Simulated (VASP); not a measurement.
# In2GaP3 (P3m1) in VASP: single point with r2SCAN

Aim: the single point of In2GaP3 with r2SCAN.

All numbers are computed with VASP 6.6.1; they aren't measurements. Logs are shortened: lines on timing, memory, paths and dates and some standing lists are left out, and cuts for length are marked.

### 1 The cell of the first run

The structure is trigonal, space group P3m1 (No. 156). Conventional cell: a = 4.071 Å, b = 4.071 Å, c = 10.000 Å, α = 90.00°, β = 90.00°, γ = 120.00°. Within 3.1 Å of Ga (site symmetry 3m) lie 4 P at 2.36 to 2.46 Å. Within 3.3 Å of In (site symmetry 3m) lie 4 P at 2.52 to 2.56 Å. In (site symmetry 3m) has 4 P at 2.52 to 2.54 Å within 3.3 Å. Within 3.2 Å of P (site symmetry 3m) lie 3 Ga at 2.46 Å and 1 In at 2.56 Å. Within 3.3 Å of P (site symmetry 3m) lie 4 In at 2.52 to 2.54 Å. Within 3.1 Å of P (site symmetry 3m) lie 1 Ga at 2.36 Å and 3 In at 2.52 Å.

### 2 Single point, r2SCAN

POSCAR reads:

```
In2GaP3
1.0
    4.0705851211      0.0000000000      0.0000000000
   -2.0352925605      3.5252301231      0.0000000000
    0.0000000000      0.0000000000      9.9997414922
Ga In P
1 2 3
Direct
    0.0000000000      0.0000000000      0.0009124447
    0.6666666667      0.3333333333      0.6736664668
    0.3333333333      0.6666666667      0.3274886933
    0.6666666667      0.3333333333      0.9295554605
    0.3333333333      0.6666666667      0.5818573287
    0.0000000000      0.0000000000      0.2365196061
```

INCAR.step1 reads:

```
  ALGO = Normal
  EDIFF = 1E-4
  ENCUT = 520
  GGA = PE
  ISMEAR = 0
  LASPH = True
  LCHARG = False
  LREAL = False
  LWAVE = True
  NBANDS = 36
  NELM = 80
  PREC = Accurate
  SIGMA = 0.01
```

INCAR.step2 reads:

```
  ALGO = Normal
  EDIFF = 1E-6
  ENCUT = 520
  ISIF = 2
  ISMEAR = 0
  ISTART = 1
  LASPH = True
  LCHARG = True
  LELF = True
  LMIXTAU = True
  LREAL = False
  LVHAR = True
  LWAVE = False
  METAGGA = R2SCAN
  NBANDS = 36
  NELM = 80
  PREC = Accurate
  SIGMA = 0.01
```

KPOINTS reads:

```
k-points
0
Gamma
  12 12 4
```

Potentials or basis: VASP PAW PBE potentials, release 64 (Ga_d, In_d, P).

Command:

```sh
cat potpaw_PBE.64/Ga_d/POTCAR potpaw_PBE.64/In_d/POTCAR potpaw_PBE.64/P/POTCAR > POTCAR
cp INCAR.step1 INCAR
mpirun -np 1 vasp_std > vasp.out
cp INCAR.step2 INCAR
mpirun -np 1 vasp_std > vasp.out
```

OUTCAR:

```text
EDIFF = 1E-6
   ENCUT = 520
   ISIF = 2
   ISMEAR = 0
   ISTART = 1
   LASPH = True
   LREAL = False
   METAGGA = R2SCAN
   NELM = 80
   PREC = Accurate

 ion  position               nearest neighbor table
   1  0.000  0.000  0.001-   6 2.36   4 2.46   4 2.46   4 2.46
   2  0.667  0.333  0.674-   5 2.52   5 2.52   5 2.52   4 2.56
   3  0.333  0.667  0.327-   6 2.52   6 2.52   6 2.52   5 2.54
   4  0.667  0.333  0.930-   1 2.46   1 2.46   1 2.46   2 2.56
   5  0.333  0.667  0.582-   2 2.52   2 2.52   2 2.52   3 2.54
   6  0.000  0.000  0.237-   1 2.36   3 2.52   3 2.52   3 2.52

  LATTYP: Found a hexagonal cell.
 ALAT       =     4.0705851211
 C/A-ratio  =     2.4565857720

  Lattice vectors:

 A1 = (   4.0705851211,   0.0000000000,   0.0000000000)
 A2 = (  -2.0352925605,   3.5252301231,   0.0000000000)
 A3 = (   0.0000000000,   0.0000000000,   9.9997414922)

Analysis of symmetry for initial positions (statically):
=====================================================================
 Subroutine PRICEL returns:
 Original cell was already a primitive cell.

 Routine SETGRP: Setting up the symmetry group for a
 hexagonal supercell.

 Subroutine GETGRP returns: Found  6 space group operations
 (whereof  6 operations were pure point group operations)
 out of a pool of 24 trial point group operations.

The static configuration has the point symmetry C_3v.

Analysis of symmetry for dynamics (positions and initial velocities):
=====================================================================
 Subroutine PRICEL returns:
 Original cell was already a primitive cell.

 Routine SETGRP: Setting up the symmetry group for a
 hexagonal supercell.

 Subroutine GETGRP returns: Found  6 space group operations
 (whereof  6 operations were pure point group operations)
 out of a pool of 24 trial point group operations.

The dynamic configuration has the point symmetry C_3v.

 Subroutine INISYM returns: Found  6 space group operations
 (whereof  6 operations are pure point group operations),
 and found     1 'primitive' translations

----------------------------------------------------------------------------------------

                                     Primitive cell

  volume of cell :     143.4938

  direct lattice vectors                    reciprocal lattice vectors
     4.070585121  0.000000000  0.000000000     0.245664928  0.141834712  0.000000000
    -2.035292560  3.525230123  0.000000000     0.000000000  0.283669424  0.000000000
     0.000000000  0.000000000  9.999741492     0.000000000  0.000000000  0.100002585

  length of vectors
     4.070585121  4.070585121  9.999741492     0.283669424  0.283669424  0.100002585

  position of ions in fractional coordinates (direct lattice)
     0.000000000  0.000000000  0.000912445
     0.666666667  0.333333333  0.673666467
     0.333333333  0.666666667  0.327488693
     0.666666667  0.333333333  0.929555460
     0.333333333  0.666666667  0.581857329
     0.000000000  0.000000000  0.236519606

  ion indices of the primitive-cell ions
   primitive index   ion index
                 1           1
                 2           2
                 3           3
                 4           4
                 5           5
                 6           6

----------------------------------------------------------------------------------------

 KPOINTS: k-points

Automatic generation of k-mesh.
 Grid dimensions read from file:
 generate k-points for:   12   12    4

 Generating k-lattice:

  Cartesian coordinates                     Fractional coordinates (reciprocal lattice)
     0.020472077  0.011819559  0.000000000     0.083333333  0.000000000  0.000000000
     0.000000000  0.023639119  0.000000000     0.000000000  0.083333333  0.000000000
     0.000000000  0.000000000  0.025000646     0.000000000  0.000000000  0.250000000

  Length of vectors
     0.023639119  0.023639119  0.025000646

  Shift w.r.t. Gamma in fractional coordinates (k-lattice)
     0.000000000  0.000000000  0.000000000

 Subroutine IBZKPT returns following result:
 ===========================================

 Found     69 irreducible k-points:

 Following reciprocal coordinates:
            Coordinates               Weight
  0.000000  0.000000  0.000000      1.000000
  0.083333 -0.000000  0.000000      6.000000
  0.166667  0.000000  0.000000      6.000000
  0.250000 -0.000000  0.000000      6.000000
  0.333333  0.000000  0.000000      6.000000
  0.416667  0.000000  0.000000      6.000000
[... 16 lines left out ...]
  0.166667  0.000000  0.250000      6.000000
  0.000000  0.166667  0.250000      6.000000
 [... further k-points ...]
   k-points           NKPTS =     69   k-points in BZ     NKDIM =     69   number of bands    NBANDS=     36
   number of dos      NEDOS =    301   number of ions     NIONS =      6
   total plane-waves  NPLWV =  72000
   dimension x,y,z NGX =    30 NGY =   30 NGZ =   80
   dimension x,y,z NGXF=    60 NGYF=   60 NGZF=  160
   ions per type =               1   2   3
   NGX,Y,Z   is equivalent  to a cutoff of  12.25, 12.25, 13.30 a.u.
   NGXF,Y,Z  is equivalent  to a cutoff of  24.50, 24.50, 26.60 a.u.
 SYSTEM =  unknown system
   PREC   = accura    normal or accurate (medium, high low for compatibility)
   ISTART =      1    job   : 0-new  1-cont  2-samecut
   ICHARG =      0    charge: 1-file 2-atom 10-const
   ISPIN  =      1    spin polarized calculation?
   LNONCOLLINEAR =      F non collinear calculations
   LSORBIT =      F    spin-orbit coupling
   LASPH  =      T    aspherical Exc in radial PAW
   ENCUT  =  520.0 eV  38.22 Ry    6.18 a.u.   7.57  7.57 18.59*2*pi/ulx,y,z
   NELM   =     80;   NELMIN=  2; NELMDL=  0     # of ELM steps
   EDIFF  = 0.1E-05   stopping-criterion for ELM
   LREAL  =      F    real-space projection
   EDIFFG = 0.1E-04   stopping-criterion for IOM
   NSW    =      0    number of steps for IOM
   IBRION =     -1    ionic relax: 0-MD 1-quasi-New 2-CG
   NFREE  =      0    steps in history (QN), initial steepest desc. (CG)
   ISIF   =      2    stress and relaxation
   ISYM   =      2    0-nonsym 1-usesym 2-fastsym
   POTIM  = 0.5000    time-step for ionic-motion
   TEBEG  =    0.0;   TEEND  =   0.0 temperature during run
   PSTRESS=    0.0 pullay stress
   NELECT =      54.0000    total number of electrons
   NUPDOWN=      -1.0000    fix difference up-down
   EMIN   =  10.00;   EMAX   =-10.00  energy-range for DOS
   EFERMI =   0.00;   METHOD = LEGACY
   ISMEAR =     0;   SIGMA  =   0.01  broadening in eV -4-tet -1-fermi 0-gaus
   EFERMI_NEDOS =   21; number of points for ismear=-14 and -15
   IALGO  =     38    algorithm
   IMIX   =      4    mixing-type and parameters
     AMIX     =   0.40;   BMIX     =  1.00
     AMIX_MAG =   1.60;   BMIX_MAG =  1.00
  volume/ion in A,a.u.               =      23.92       161.39
  Fermi-wavevector in a.u.,A,eV,Ry     =   1.181939  2.233541 19.007063  1.396980
  Thomas-Fermi vector in A             =   2.318203
   LORBIT       =      0    0 simple, 1 ext, 2 COOP (PROOUT), +10 PAW based schemes
   METAGGA = R2SCAN    functional components
   LHFCALC =     F    Hartree Fock is set to
   AEXX    =    0.0000 exact exchange contribution
   IVDW    =     0    specifies the selected vdW correction
   LEPSILON=     F    determine dielectric tensor
   LRPA    =     F    only Hartree local field effects (RPA)
 non-spin polarized calculation
 Gauss-broadening in eV      SIGMA  =   0.01
  energy-cutoff  :      520.00
  volume of cell :      143.49
 maximum number of plane-waves:      3896
   NGX = 15   NGY = 15   NGZ = 37

 number of electron      54.0000004 magnetization

 Free energy of the ion-electron system (eV)
  ---------------------------------------------------
  ext. energy  EPLUGINS =         0.00000000
  ---------------------------------------------------
  free energy    TOTEN  =       -85.84522841 eV

  energy without entropy =      -85.84522841  energy(sigma->0) =      -85.84522841

 E-fermi :   4.8231     XC(G=0): -10.0046

 val. band max:        4.7649060688   @ k =   0.0000   0.0000   0.0000
 cond. band min:       5.7012293570   @ k =   0.0000   0.0000   0.0000
 fundamental gap:      0.9363232882
 Fermi energy:         4.8231285613

 k-point     1 :       0.0000    0.0000    0.0000
  band No.  band energies     occupation
      1     -10.4355      2.00000
      2     -10.3641      2.00000
      3     -10.3640      2.00000
      4     -10.2967      2.00000
      5     -10.2966      2.00000
      6     -10.0100      2.00000
[... 28 lines left out ...]
     35       9.7778      0.00000
     36      10.2053      0.00000

 k-point     2 :       0.0833   -0.0000    0.0000
  band No.  band energies     occupation
      1     -10.4349      2.00000
      2     -10.3668      2.00000
      3     -10.3623      2.00000
      4     -10.2975      2.00000
      5     -10.2964      2.00000
      6     -10.0148      2.00000
[... 28 lines left out ...]
     35       9.9294      0.00000
     36      10.0454      0.00000

 k-point     3 :       0.1667    0.0000    0.0000
  band No.  band energies     occupation
      1     -10.4339      2.00000
      2     -10.3742      2.00000
      3     -10.3576      2.00000
      4     -10.2997      2.00000
      5     -10.2958      2.00000
      6     -10.0293      2.00000
[... 28 lines left out ...]
     35       9.9735      0.00000
     36      10.3499      0.00000
[... 742 lines left out ...]
 k-point    23 :       0.1667    0.0000    0.2500
  band No.  band energies     occupation
      1     -10.4339      2.00000
      2     -10.3742      2.00000
      3     -10.3576      2.00000
      4     -10.2997      2.00000
      5     -10.2958      2.00000
      6     -10.0276      2.00000
[... 28 lines left out ...]
     35      10.1195      0.00000
     36      10.3540      0.00000

 k-point    24 :       0.0000    0.1667    0.2500
  band No.  band energies     occupation
      1     -10.4339      2.00000
      2     -10.3742      2.00000
      3     -10.3576      2.00000
      4     -10.2997      2.00000
      5     -10.2958      2.00000
      6     -10.0285      2.00000
[... 28 lines left out ...]
     35       9.9243      0.00000
     36      10.4945      0.00000

 [... further k-points ...]

------------------------ aborting loop because EDIFF is reached ----------------------------------------

  FORCE on cell =-STRESS in cart. coord.  units (eV):
  Direction    XX          YY          ZZ          XY          YZ          ZX
  --------------------------------------------------------------------------------------
  -------------------------------------------------------------------------------------
  Total       -0.1190639     -0.1190639     -0.0327407     -0.0000000      0.0000000     -0.0000000
  in kB       -1.3294058     -1.3294058     -0.3655655     -0.0000000      0.0000000     -0.0000000
  external PRESSURE =      -1.0081257 kB  Pullay stress =       0.0000000 kB

 VOLUME and BASIS-vectors are now :
 -----------------------------------------------------------------------------
  energy-cutoff  :      520.00
  volume of cell :      143.49
      direct lattice vectors                 reciprocal lattice vectors
     4.070585121  0.000000000  0.000000000     0.245664928  0.141834712  0.000000000
    -2.035292560  3.525230123  0.000000000     0.000000000  0.283669424  0.000000000
     0.000000000  0.000000000  9.999741492     0.000000000  0.000000000  0.100002585

 POSITION                                       TOTAL-FORCE (eV/Angst)
 -----------------------------------------------------------------------------------
      0.00000      0.00000      0.00912        -0.000000      0.000000     -0.003676
      2.03529      1.17508      6.73649        -0.000000     -0.000000     -0.000938
     -0.00000      2.35015      3.27480         0.000000     -0.000000     -0.005116
      2.03529      1.17508      9.29531         0.000000     -0.000000     -0.010617
     -0.00000      2.35015      5.81842         0.000000     -0.000000      0.009243
      0.00000      0.00000      2.36513         0.000000     -0.000000      0.011103
 -----------------------------------------------------------------------------------
    total drift:                               -0.000006      0.000004     -0.008342

  FREE ENERGIE OF THE ION-ELECTRON SYSTEM (eV)
  ---------------------------------------------------
  free  energy   TOTEN  =       -85.8452284060 eV

  energy  without entropy=      -85.8452284060  energy(sigma->0) =      -85.84522841
```

Run time: 42 min. Hardware: 1 thread of Intel Xeon 8259CL, shared host; peak memory 0.51 GiB.

What came out:

* Free energy: -85.8452 eV
* Pressure: -0.1 GPa
* Largest force: 0.011 eV/Å
* Band gap on the k mesh: 0.94 eV

Forces on the atoms (eV/Å):
```
Ga   0.000  0.000 -0.004
In   0.000  0.000 -0.001
In   0.000  0.000 -0.005
P    0.000  0.000 -0.011
P    0.000  0.000  0.009
P    0.000  0.000  0.011
```

Caveat: the PAW data sets were made with another functional, which shifts forces and pressure a little; spin-orbit coupling is left out, which moves the levels of the heavy elements.
